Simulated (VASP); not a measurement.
# BPt in VASP: settings compared, part 2 of 2

VASP 6.6.1.

## 4. Single point, PBE

This run uses another cell than the first one, of 11.69 Å³/atom.

File INCAR:

```
PREC = Accurate
ENCUT = 500
EDIFF = 1E-6
ISMEAR = 0
SIGMA = 0.05
LREAL = False
LASPH = True
NELM = 120
ALGO = Normal
ISIF = 2
LWAVE = False
LCHARG = False
GGA = PE
NBANDS = 14
GGA_COMPAT = False
```

File KPOINTS:

```
Automatic mesh
0
Gamma
  16 16 19
```

File POSCAR:

```
BPt
1.0
   -1.6113195500      1.6113195500      2.2516265200
    1.6113195500     -1.6113195500      2.2516265200
    1.6113195500      1.6113195500     -2.2516265200
B Pt
1 1
Direct
    0.5039420000      0.4958920000     -0.0077340000
    0.0046240000      0.0160860000      0.0071060000
```

Potentials or basis: VASP PAW PBE potentials, release 64 (B, Pt).

The run is started by

```sh
> cat potpaw_PBE.64/B/POTCAR potpaw_PBE.64/Pt/POTCAR > POTCAR
> mpirun -np 1 vasp_std > vasp.out
```

OUTCAR:

```text
PREC = Accurate
   ENCUT = 500
   EDIFF = 1E-6
   ISMEAR = 0
   LREAL = False
   LASPH = True
   NELM = 120
   ISIF = 2
   GGA = PE

 ion  position               nearest neighbor table
   1  0.504  0.496  0.992-   2 2.23   2 2.24   2 2.25   2 2.27   2 2.31   2 2.32
   2  0.005  0.016  0.007-   1 2.23   1 2.24   1 2.25   1 2.27   1 2.31   1 2.32

  LATTYP: Found a body centered tetragonal cell.
 ALAT       =     3.2226391000
 C/A-ratio  =     1.3973805010

  Lattice vectors:

 A1 = (  -1.6113195500,   1.6113195500,   2.2516265200)
 A2 = (   1.6113195500,  -1.6113195500,   2.2516265200)
 A3 = (   1.6113195500,   1.6113195500,  -2.2516265200)

Analysis of symmetry for initial positions (statically):
=====================================================================
 Subroutine PRICEL returns:
 Original cell was already a primitive cell.

 Routine SETGRP: Setting up the symmetry group for a
 body centered tetragonal supercell.

 Subroutine GETGRP returns: Found  1 space group operations
 (whereof  1 operations were pure point group operations)
 out of a pool of 16 trial point group operations.

The static configuration has the point symmetry C_1 .

Analysis of symmetry for dynamics (positions and initial velocities):
=====================================================================
 Subroutine PRICEL returns:
 Original cell was already a primitive cell.

 Routine SETGRP: Setting up the symmetry group for a
 body centered tetragonal supercell.

 Subroutine GETGRP returns: Found  1 space group operations
 (whereof  1 operations were pure point group operations)
 out of a pool of 16 trial point group operations.

The dynamic configuration has the point symmetry C_1 .

 Subroutine INISYM returns: Found  1 space group operations
 (whereof  1 operations are pure point group operations),
 and found     1 'primitive' translations

----------------------------------------------------------------------------------------

                                     Primitive cell
[... 143 lines left out ...]
   LRPA    =     F    only Hartree local field effects (RPA)
 non-spin polarized calculation
 Gauss-broadening in eV      SIGMA  =   0.05
  energy-cutoff  :      500.00
  volume of cell :       23.38
 maximum number of plane-waves:       610
   NGX = 11   NGY = 11   NGZ = 11

 number of electron      13.0000000 magnetization

 Free energy of the ion-electron system (eV)
  ---------------------------------------------------
  ext. energy  EPLUGINS =         0.00000000
  ---------------------------------------------------
  free energy    TOTEN  =       -12.21001723 eV

  energy without entropy =      -12.20905385  energy(sigma->0) =      -12.20953554

 E-fermi :   9.6864     XC(G=0): -12.7224

 val. band max:        9.6846029604   @ k =   0.4375   0.4375   0.4211
 cond. band min:       9.6864903523   @ k =  -0.4375   0.1250   0.2632
 fundamental gap:      0.0018873918
 Fermi energy:         9.6863577034

 k-point     1 :       0.0000    0.0000    0.0000
  band No.  band energies     occupation
      1      -2.8590      2.00000
      2       5.4407      2.00000
      3       5.4498      2.00000
      4       5.5435      2.00000
      5       6.0468      2.00000
      6       6.1012      2.00000
      7      11.8823      0.00000
      8      11.9053      0.00000
      9      11.9137      0.00000
     10      20.8594      0.00000
     11      21.4943      0.00000
     12      28.6113      0.00000
     13      28.7605      0.00000
     14      28.7851      0.00000
[... 377 lines left out ...]
      1      -2.5207      2.00000
      2       5.2227      2.00000
      3       5.3606      2.00000
      4       5.5138      2.00000
      5       5.6744      2.00000
      6       6.1103      2.00000
      7      11.7148      0.00000
      8      12.1748      0.00000
      9      12.8288      0.00000
     10      21.2976      0.00000
     11      21.7583      0.00000
     12      26.3349      0.00000
     13      26.9154      0.00000
     14      28.0661      0.00000

 [... further k-points ...]

------------------------ aborting loop because EDIFF is reached ----------------------------------------

  FORCE on cell =-STRESS in cart. coord.  units (eV):
  Direction    XX          YY          ZZ          XY          YZ          ZX
  --------------------------------------------------------------------------------------
  -------------------------------------------------------------------------------------
  Total       -0.1902110     -0.2208164      0.0639054     -0.0282371      0.0088726      0.0161440
  in kB      -13.0324658    -15.1294208      4.3785336     -1.9346855      0.6079135      1.1061216
  external PRESSURE =      -7.9277843 kB  Pullay stress =       0.0000000 kB

 VOLUME and BASIS-vectors are now :
 -----------------------------------------------------------------------------
  energy-cutoff  :      500.00
  volume of cell :       23.38
      direct lattice vectors                 reciprocal lattice vectors
    -1.611319550  1.611319550  2.251626520     0.000000000  0.310304682  0.222061694
     1.611319550 -1.611319550  2.251626520     0.310304682  0.000000000  0.222061694
     1.611319550  1.611319550 -2.251626520     0.310304682  0.310304682  0.000000000

 POSITION                                       TOTAL-FORCE (eV/Angst)
 -----------------------------------------------------------------------------------
      1.58589      1.61183      0.01704        -0.160052      0.017749     -0.022582
      0.02992     -0.00702      0.03063         0.160052     -0.017749      0.022582
 -----------------------------------------------------------------------------------
    total drift:                               -0.000534      0.000070     -0.000153

  FREE ENERGIE OF THE ION-ELECTRON SYSTEM (eV)
  ---------------------------------------------------
  free  energy   TOTEN  =       -12.2100172294 eV

  energy  without entropy=      -12.2090538458  energy(sigma->0) =      -12.20953554
```

OSZICAR:

```text
N       E                     dE             d eps       ncg     rms          rms(c)
DAV:   1     0.451024320993E+02    0.45102E+02   -0.59505E+03 69952   0.789E+02
DAV:   2    -0.122956898631E+02   -0.57398E+02   -0.53458E+02 86140   0.179E+02
DAV:   3    -0.133869209040E+02   -0.10912E+01   -0.10859E+01 80218   0.231E+01
DAV:   4    -0.133912842812E+02   -0.43634E-02   -0.43632E-02 83674   0.168E+00
DAV:   5    -0.133913237038E+02   -0.39423E-04   -0.39423E-04 83704   0.161E-01    0.162E+01
DAV:   6    -0.123106578605E+02    0.10807E+01   -0.71441E+00 69004   0.178E+01    0.639E+00
DAV:   7    -0.122225865795E+02    0.88071E-01   -0.42139E-01 69934   0.497E+00    0.416E+00
DAV:   8    -0.122106055358E+02    0.11981E-01   -0.91301E-03 80920   0.766E-01    0.497E-01
DAV:   9    -0.122100102942E+02    0.59524E-03   -0.20152E-03 80038   0.304E-01    0.732E-02
DAV:  10    -0.122100174291E+02   -0.71349E-05   -0.14318E-04 82504   0.764E-02    0.157E-02
DAV:  11    -0.122100172294E+02    0.19972E-06   -0.31554E-06 80002   0.122E-02
   1 F= -.12210017E+02 E0= -.12209536E+02  d E =-.963384E-03
```

stdout:

```text
POSCAR found type information on POSCAR B Pt
 POSCAR found :  2 types and       2 ions
 scaLAPACK will be used
 LDA part: xc-table for (Slater+PW92), standard interpolation
 -----------------------------------------------------------------------------
|                                                                             |
|           W    W    AA    RRRRR   N    N  II  N    N   GGGG   !!!           |
|           W    W   A  A   R    R  NN   N  II  NN   N  G    G  !!!           |
|           W    W  A    A  R    R  N N  N  II  N N  N  G       !!!           |
|           W WW W  AAAAAA  RRRRR   N  N N  II  N  N N  G  GGG   !            |
|           WW  WW  A    A  R   R   N   NN  II  N   NN  G    G                |
|           W    W  A    A  R    R  N    N  II  N    N   GGGG   !!!           |
|                                                                             |
|     Your reciprocal lattice and k-lattice belong to different lattice       |
|     classes:                                                                |
|                                                                             |
|        The reciprocal lattice is body-centered tetragonal,                  |
|        whereas your k-lattice is base-centered monoclinic.                  |
|                                                                             |
|     Results are often still useful ...                                      |
|                                                                             |
 -----------------------------------------------------------------------------

 POSCAR, INCAR and KPOINTS ok, starting setup
 FFT: planning ... GRIDC
 FFT: planning ... GRID_SOFT
 FFT: planning ... GRID
 WAVECAR not read
 entering main loop
```

Run time: 9.9 min. Hardware: 1 thread of Oxide Virtual Turin-like, shared host; peak memory 0.78 GiB.

What came out:

- Free energy: -12.2100 eV
- Pressure: -0.8 GPa
- Largest force: 0.163 eV/Å
- Band gap on the k mesh: zero (an odd number of electrons rules out a gap without spin polarisation)

Forces on the atoms (eV/Å):
```
B   -0.160  0.018 -0.023
Pt   0.160 -0.018  0.023
```

Stress tensor (GPa, compression positive):
```
-1.30 -0.19  0.11
-0.19 -1.51  0.06
 0.11  0.06  0.44
```

Caveat: spin-orbit coupling is left out, which moves the levels of the heavy elements; an odd number of electrons without spin polarisation forces a metal; a magnetic or distorted state may lie lower.

## 5. Single point, HSE06

This run uses another cell than the first one, of 11.69 Å³/atom.

File POSCAR:

```
BPt
1.0
   -1.6113195500      1.6113195500      2.2516265200
    1.6113195500     -1.6113195500      2.2516265200
    1.6113195500      1.6113195500     -2.2516265200
B Pt
1 1
Direct
    0.5000000000      0.5000000000      0.0000000000
    0.0000000000      0.0000000000      0.0000000000
```

File INCAR.step1:

```
ALGO     = Normal         # electronic algorithm
EDIFF    = 1E-5           # SCF threshold, eV
ENCUT    = 420            # plane-wave cutoff, eV
GGA      = PE             # functional
GGA_COMPAT= False        
ISIF     = 2              # what is computed and relaxed
ISMEAR   = 1              # smearing method
LASPH    = True           # aspherical terms in the spheres
LCHARG   = False          # write CHGCAR
LREAL    = False          # projectors in reciprocal space
LWAVE    = True           # write WAVECAR
NBANDS   = 14             # bands
NELM     = 120            # most SCF steps
PREC     = Accurate       # precision mode
SIGMA    = 0.05           # smearing width, eV
```

File INCAR.step2:

```
ALGO     = Normal         # electronic algorithm
EDIFF    = 1E-6           # SCF threshold, eV
ENCUT    = 420            # plane-wave cutoff, eV
GGA      = PE             # functional
GGA_COMPAT= False        
HFSCREEN = 0.2079         # screening, 1/A
ISIF     = 2              # what is computed and relaxed
ISMEAR   = 1              # smearing method
ISTART   = 1            
LASPH    = True           # aspherical terms in the spheres
LCHARG   = False          # write CHGCAR
LHFCALC  = True           # exact exchange
LREAL    = False          # projectors in reciprocal space
LWAVE    = False          # write WAVECAR
NBANDS   = 14             # bands
NELM     = 120            # most SCF steps
PREC     = Accurate       # precision mode
PRECFOCK = Normal       
SIGMA    = 0.05           # smearing width, eV
```

File KPOINTS:

```
k-points
0
Gamma
  6 6 6
```

The run is started by

```sh
> cat potpaw_PBE.64/B/POTCAR potpaw_PBE.64/Pt/POTCAR > POTCAR
> cp INCAR.step1 INCAR
> mpirun -np 1 vasp_std > vasp.out
> cp INCAR.step2 INCAR
> mpirun -np 1 vasp_std > vasp.out
```

It took 38 min on 1 thread of Oxide Virtual Turin-like, shared host; peak memory 0.23 GiB.

The run converged. Its results:

```
Free energy            : -13.7545 eV
Pressure               : -8.1 GPa
Band gap on the k mesh : zero (an odd number of electrons rules out a gap without spin polarisation)
```

Stress tensor (GPa, compression positive):
```
-9.21  0.00  0.00
 0.00 -9.21  0.00
 0.00  0.00 -5.90
```

Levels at points of the mesh, in eV from the Fermi level:
| k point | band 2 | band 3 | band 4 | band 5 | band 6 | band 7 | band 8 | band 9 | band 10 | band 11 |
| --- | --- | --- | --- | --- | --- | --- | --- | --- | --- | --- |
| (0.00, 0.00, 0.00) | -5.24 | -5.24 | -5.13 | -4.13 | -4.08 | 2.87 | 2.89 | 2.89 | 12.48 | 12.72 |
| (0.50, 0.00, 0.00) | -8.15 | -6.78 | -6.77 | -3.15 | -3.09 | -0.94 | 8.18 | 8.56 | 8.76 | 11.79 |
| (0.50, 0.50, 0.00) | -6.89 | -4.94 | -3.08 | -2.64 | -2.58 | -0.19 | -0.09 | 1.86 | 7.85 | 14.94 |
| (0.50, 0.50, 0.50) | -6.86 | -4.85 | -3.04 | -2.61 | -2.61 | -0.25 | -0.25 | 2.05 | 7.67 | 14.76 |

Caveat: the k points lie up to 0.40 Å⁻¹ apart, too coarse for converged energies and pressures of a metal; the PAW data sets were made with another functional, which shifts forces and pressure a little; spin-orbit coupling is left out, which moves the levels of the heavy elements; an odd number of electrons without spin polarisation forces a metal; a magnetic or distorted state may lie lower.

## 6. Overview

| level | cell | k mesh | cutoff (eV) | smearing | grid for exact exchange (PRECFOCK) | share of exact exchange | screening parameter | gap on the mesh (eV) | pressure (GPa) |
| --- | --- | --- | --- | --- | --- | --- | --- | --- | --- |
| PBE | a = 3.160 Å, angles 119.6, 119.6, 90.7°, 2 atoms, atomic positions A | 12 × 12 × 12 | 500 | fermi-dirac 0.05 eV | - | - | - | none | 9.7 |
| PBE | a = 3.204 Å, angles 119.6, 119.6, 90.7°, 2 atoms, atomic positions A | 12 × 12 × 12 | 500 | fermi-dirac 0.05 eV | - | - | - | none | -0.9 |
| PBE | a = 3.204 Å, angles 119.6, 119.6, 90.7°, 2 atoms, atomic positions B | 16 × 16 × 19 | 500 | gaussian 0.05 eV | - | - | - | none | -0.8 |
| HSE06 | a = 3.204 Å, angles 119.6, 119.6, 90.7°, 2 atoms, atomic positions A | 6 × 6 × 6 | 420 | methfessel-paxton 0.05 eV | Normal | 0.25 | 0.2079 1/Å | none | -8.1 |

Alike in all rows: task single point; potentials or basis VASP PAW PBE potentials, release 64 (B, Pt); no spin polarisation.

Caveats: some runs use coarse meshes; spin-orbit coupling is left out, which moves the levels of the heavy elements; an odd number of electrons without spin polarisation forces a metal; a magnetic or distorted state may lie lower; the cell stands under pressure (at least some runs); the PAW data sets were made with another functional, which shifts forces and pressure a little (at least some runs).

Total energies depend on the potentials used, so only differences within one code and one set of settings carry meaning.

The gap in the log of VASP goes by the Fermi energy; the results here count the filled bands.